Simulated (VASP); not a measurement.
A run of VASP 6.6.1:

The input INCAR:

```
PREC = Accurate ; ENCUT = 520
EDIFF = 1E-6 ; ISMEAR = -1
SIGMA = 0.15 ; LREAL = F
LASPH = T ; NELM = 60
ALGO = Normal ; ISIF = 2
LWAVE = F ; LCHARG = T
LELF = T ; LVHAR = T
NBANDS = 38
```

The input KPOINTS:

```
Automatic mesh
0
Gamma
  12 12 6
```

File POSCAR:

```
TaSi2
1.0
    4.7300777262      0.0000000000      0.0000000000
   -2.3650388631      4.0963674728      0.0000000000
    0.0000000000      0.0000000000      6.5251732889
Ta Si
3 6
Direct
    0.5000000000      0.0000000000      0.0000000000
    0.5000000000      0.5000000000      0.6666666667
    0.0000000000      0.5000000000      0.3333333333
    0.1598341593      0.3196683186      0.0000000000
    0.8401658407      0.1598341593      0.6666666667
    0.6803316814      0.8401658407      0.3333333333
    0.8401658407      0.6803316814      0.0000000000
    0.1598341593      0.8401658407      0.6666666667
    0.3196683186      0.1598341593      0.3333333333
```

Potentials or basis: VASP PAW LDA potentials, release 64 (Ta_pv, Si).

Run with:

```sh
$ cat potpaw_LDA.64/Ta_pv/POTCAR potpaw_LDA.64/Si/POTCAR > POTCAR
$ mpirun -np 1 vasp_std > vasp.out
```

Hardware: 1 thread of Intel Xeon 8481C (shared host).

Task: How long does it take, and how much memory?

Result: It took 5.4 min on 1 thread of Intel Xeon 8481C, with other jobs on the host, peak memory 0.4 GiB. Counts: scf iterations 12, k points 76.
